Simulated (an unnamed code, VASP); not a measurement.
**Ta2N: VASP beside the unnamed code**

```xyz
3
Lattice="3.0783 -0.1616 0.0000 -1.6791 2.7467 0.0000 0.0000 0.0000 4.8239" Properties=species:S:1:pos:R:3 pbc="T T T"
Ta    1.4925    0.8078    3.6004
Ta   -0.0933    1.7772    1.2235
N     0.0000    0.0000    0.0000
```

Change from the starting cell: engineering shear strain xy -0.1050, normal strain along z +0.0000.

Alike in both runs: task single point; functional PBEsol; k mesh 15 × 15 × 8; occupations gaussian, width 0.15 eV; no spin polarisation.

```csv
,VASP,unnamed code
version,VASP 6.6.1,unnamed code
potentials or method,"VASP PAW PBE potentials, release 64 (Ta_pv, N)","scalar-relativistic, plane waves, PAW"
plane-wave cutoff (eV),520,520
valence electrons in the cell,27,31
```

|  | VASP | unnamed code | unnamed code less VASP |
| --- | --- | --- | --- |
| gap on the k mesh at the Fermi level (eV) | none | none | - |
| pressure (GPa) | 3.5 | 2.9 | -0.63 |
| traceless stress, the component that is largest in VASP (GPa) | 16.46 | 16.38 | -0.078 |
| rms of the force components (eV/Å) | 0.176 | 0.151 | -0.0248 |

VASP's potentials were made for PBE, not for PBEsol, and the unnamed code warns of the same on its side. Atom by atom the forces differ by 0.026 eV/Å (rms over components). A gap of «none» marks a metal or a gap that the smearing closes. The functional is the same, so the differences come from potentials, cutoffs and numerics. VASP's potentials hold 27 valence electrons a cell and the unnamed code's 31, so a difference there can come from the potentials and not from the codes.

Spin-orbit coupling is off throughout.

How long it took:

|  | VASP | unnamed code |
| --- | --- | --- |
| wall time | not given | 15 s |
| run on | 1 core | 2 threads |
| processor | Intel Xeon 6975P-C (Granite Rapids) | Intel Xeon 6975P-C (Granite Rapids) |
| launch command | `mpirun -np 1 vasp_std > vasp.out` | `dft run input.yaml --threads 2 --pin off --max-ram 4096MiB --backend cpu --events-out ev --progress --plain --runs-dir out` |

Each time is that of a single run on a shared host, so it is rough. A run may also have computed things that aren't shown. The unnamed code was a development build.
